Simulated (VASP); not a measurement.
# In in VASP: single point with RPBE

Aim: the single point of In with RPBE.

Everything below comes from runs of VASP 6.6.1. Logs are shortened: lines on timing, memory, paths and dates and some standing lists are left out, and cuts for length are marked.

**1. The cell of the first run**

The cell holds a molecule in a box, 1 atom: a = 15.000 Å, b = 15.500 Å, c = 16.000 Å, α = 90.00°, β = 90.00°, γ = 90.00°.

**2. Single point, RPBE, collinear spin**

Input file INCAR:

```
PREC = Accurate ; ENCUT = 400
EDIFF = 1E-6 ; ISMEAR = 0
SIGMA = 0.005 ; LREAL = False
LASPH = True ; NELM = 200
ALGO = Normal ; ISIF = 2
LWAVE = False ; LCHARG = False
ISPIN = 2 ; MAGMOM = 1
LORBIT = 11 ; GGA = RP
ISYM = 0 ; NBANDS = 16
GGA_COMPAT = False ; NELMDL = -8
```

Input file KPOINTS:

```
regular mesh
0
Gamma
  1 1 1
```

Input file POSCAR:

```
In
1.0
   15.0000000000      0.0000000000      0.0000000000
    0.0000000000     15.5000000000      0.0000000000
    0.0000000000      0.0000000000     16.0000000000
In
1
Direct
    0.5000000000      0.5000000000      0.5000000000
```

Potentials or basis: VASP PAW PBE potentials, release 64 (In_d).

Run with:

```console
cat potpaw_PBE.64/In_d/POTCAR > POTCAR
mpirun -np 1 vasp_gam > vasp.out
```

OUTCAR:

```text
PREC = Accurate
   ENCUT = 400
   EDIFF = 1E-6
   ISMEAR = 0
   LREAL = False
   LASPH = True
   NELM = 200
   ISIF = 2
   ISPIN = 2
   LORBIT = 11
   GGA = RP
   ISYM = 0
   NELMDL = -8

 ion  position               nearest neighbor table
   1  0.500  0.500  0.500-

IMPORTANT INFORMATION: All symmetrisations will be switched off!
NOSYMM: (Re-)initialisation of all symmetry stuff for point group C_1.

----------------------------------------------------------------------------------------

                                     Primitive cell

  volume of cell :    3720.0000

  direct lattice vectors                    reciprocal lattice vectors
    15.000000000  0.000000000  0.000000000     0.066666667  0.000000000  0.000000000
     0.000000000 15.500000000  0.000000000     0.000000000  0.064516129  0.000000000
     0.000000000  0.000000000 16.000000000     0.000000000  0.000000000  0.062500000

  length of vectors
    15.000000000 15.500000000 16.000000000     0.066666667  0.064516129  0.062500000

  position of ions in fractional coordinates (direct lattice)
     0.500000000  0.500000000  0.500000000

  ion indices of the primitive-cell ions
   primitive index   ion index
                 1           1

----------------------------------------------------------------------------------------

 KPOINTS: regular mesh

Automatic generation of k-mesh.
 Grid dimensions read from file:
 generate k-points for:    1    1    1

 Generating k-lattice:

  Cartesian coordinates                     Fractional coordinates (reciprocal lattice)
     0.066666667  0.000000000  0.000000000     1.000000000  0.000000000  0.000000000
     0.000000000  0.064516129  0.000000000     0.000000000  1.000000000  0.000000000
     0.000000000  0.000000000  0.062500000     0.000000000  0.000000000  1.000000000

  Length of vectors
     0.066666667  0.064516129  0.062500000

  Shift w.r.t. Gamma in fractional coordinates (k-lattice)
     0.000000000  0.000000000  0.000000000

 Subroutine IBZKPT returns following result:
 ===========================================

 Found      1 irreducible k-points:

 Following reciprocal coordinates:
            Coordinates               Weight
  0.000000  0.000000  0.000000      1.000000
   k-points           NKPTS =      1   k-points in BZ     NKDIM =      1   number of bands    NBANDS=     16
   number of dos      NEDOS =    301   number of ions     NIONS =      1
   total plane-waves  NPLWV = ******
   dimension x,y,z NGX =    98 NGY =  108 NGZ =  108
   dimension x,y,z NGXF=   196 NGYF=  216 NGZF=  216
   ions per type =               1
   NGX,Y,Z   is equivalent  to a cutoff of  10.86, 11.58, 11.22 a.u.
   NGXF,Y,Z  is equivalent  to a cutoff of  21.72, 23.17, 22.44 a.u.
 SYSTEM =  unknown system
   PREC   = accura    normal or accurate (medium, high low for compatibility)
   ISTART =      0    job   : 0-new  1-cont  2-samecut
   ICHARG =      2    charge: 1-file 2-atom 10-const
   ISPIN  =      2    spin polarized calculation?
   LNONCOLLINEAR =      F non collinear calculations
   LSORBIT =      F    spin-orbit coupling
   LASPH  =      T    aspherical Exc in radial PAW
   ENCUT  =  400.0 eV  29.40 Ry    5.42 a.u.  24.46 25.28 26.09*2*pi/ulx,y,z
   NELM   =    200;   NELMIN=  2; NELMDL= -8     # of ELM steps
   EDIFF  = 0.1E-05   stopping-criterion for ELM
   LREAL  =      F    real-space projection
   EDIFFG = 0.1E-04   stopping-criterion for IOM
   NSW    =      0    number of steps for IOM
   IBRION =     -1    ionic relax: 0-MD 1-quasi-New 2-CG
   NFREE  =      0    steps in history (QN), initial steepest desc. (CG)
   ISIF   =      2    stress and relaxation
   ISYM   =      0    0-nonsym 1-usesym 2-fastsym
   POTIM  = 0.5000    time-step for ionic-motion
   TEBEG  =    0.0;   TEEND  =   0.0 temperature during run
   PSTRESS=    0.0 pullay stress
   NELECT =      13.0000    total number of electrons
   NUPDOWN=      -1.0000    fix difference up-down
   EMIN   =  10.00;   EMAX   =-10.00  energy-range for DOS
   EFERMI =   0.00;   METHOD = LEGACY
   ISMEAR =     0;   SIGMA  =   0.01  broadening in eV -4-tet -1-fermi 0-gaus
   EFERMI_NEDOS =   21; number of points for ismear=-14 and -15
   IALGO  =     38    algorithm
   IMIX   =      4    mixing-type and parameters
     AMIX     =   0.40;   BMIX     =  1.00
     AMIX_MAG =   1.60;   BMIX_MAG =  1.00
  volume/ion in A,a.u.               =    3720.00     25103.80
  Fermi-wavevector in a.u.,A,eV,Ry     =   0.248432  0.469469  0.839734  0.061719
  Thomas-Fermi vector in A             =   1.062816
   LORBIT       =     11    0 simple, 1 ext, 2 COOP (PROOUT), +10 PAW based schemes
   GGA     = RP    functional components
   LHFCALC =     F    Hartree Fock is set to
   AEXX    =    0.0000 exact exchange contribution
   IVDW    =     0    specifies the selected vdW correction
   LEPSILON=     F    determine dielectric tensor
   LRPA    =     F    only Hartree local field effects (RPA)
 spin polarized calculation
 Gauss-broadening in eV      SIGMA  =   0.01
  energy-cutoff  :      400.00
  volume of cell :     3720.00
 maximum number of plane-waves:     33758
 NGX is ok and might be reduce to    98

 number of electron      13.0000007 magnetization       1.0000000

 Free energy of the ion-electron system (eV)
  ---------------------------------------------------
  ext. energy  EPLUGINS =         0.00000000
  ---------------------------------------------------
  free energy    TOTEN  =        -0.27779383 eV

  energy without entropy =       -0.27779383  energy(sigma->0) =       -0.27779383

 E-fermi :  -2.7016     XC(G=0):  -0.3433

 val. band max:       -2.7288027445   @ k =   0.0000   0.0000   0.0000
 cond. band min:      -2.4692425003   @ k =   0.0000   0.0000   0.0000
 fundamental gap:      0.2595602442
 Fermi energy:        -2.7015926375

 spin component 1

 k-point     1 :       0.0000    0.0000    0.0000
  band No.  band energies     occupation
      1     -18.6376      1.00000
      2     -18.6376      1.00000
      3     -18.4302      1.00000
      4     -18.4302      1.00000
      5     -18.3500      1.00000
      6      -8.1923      1.00000
[... 8 lines left out ...]
     15       0.4380      0.00000
     16       0.4479      0.00000
 Fermi energy:        -2.7015926375

 spin component 2

 k-point     1 :       0.0000    0.0000    0.0000
  band No.  band energies     occupation
      1     -18.6341      1.00000
      2     -18.6341      1.00000
      3     -18.3404      1.00000
      4     -18.3404      1.00000
      5     -18.2502      1.00000
      6      -7.6718      1.00000
[... 8 lines left out ...]
     15       0.6945      0.00000
     16       0.7120      0.00000

------------------------ aborting loop because EDIFF is reached ----------------------------------------

  FORCE on cell =-STRESS in cart. coord.  units (eV):
  Direction    XX          YY          ZZ          XY          YZ          ZX
  --------------------------------------------------------------------------------------
  -------------------------------------------------------------------------------------
  Total       -0.0188996     -0.0190714     -0.0130365     -0.0000012      0.0000287     -0.0000076
  in kB       -0.0081399     -0.0082139     -0.0056147     -0.0000005      0.0000124     -0.0000033
  external PRESSURE =      -0.0073229 kB  Pullay stress =       0.0000000 kB

 VOLUME and BASIS-vectors are now :
 -----------------------------------------------------------------------------
  energy-cutoff  :      400.00
  volume of cell :     3720.00
      direct lattice vectors                 reciprocal lattice vectors
    15.000000000  0.000000000  0.000000000     0.066666667  0.000000000  0.000000000
     0.000000000 15.500000000  0.000000000     0.000000000  0.064516129  0.000000000
     0.000000000  0.000000000 16.000000000     0.000000000  0.000000000  0.062500000

 POSITION                                       TOTAL-FORCE (eV/Angst)
 -----------------------------------------------------------------------------------
      7.50000      7.75000      8.00000         0.000000     -0.000000     -0.000000
 -----------------------------------------------------------------------------------
    total drift:                                0.000000     -0.000000     -0.000000

  FREE ENERGIE OF THE ION-ELECTRON SYSTEM (eV)
  ---------------------------------------------------
  free  energy   TOTEN  =        -0.2777938342 eV

  energy  without entropy=       -0.2777938342  energy(sigma->0) =       -0.27779383

 total charge

# of ion       s       p       d       tot
------------------------------------------
    1        1.140   0.250   9.829  11.219

 magnetization (x)

# of ion       s       p       d       tot
------------------------------------------
    1       -0.005   0.250  -0.005   0.240
```

Run time: 12 min. Hardware: 1 thread of Intel Xeon (Emerald Rapids), shared host; peak memory 2.4 GiB.

What came out:

```
Free energy                                           : -0.2778 eV
Gap between the frontier levels                       : 0.26 eV
Net moment                                            : 1.00 μB per cell
Site moments                                          : In +0.24 μB
Valence electrons inside the program's atomic spheres : In 11.22
```

Caveat: the PAW data sets were made with another functional, which shifts forces and pressure a little; spin-orbit coupling is left out, which moves the levels of the heavy elements.
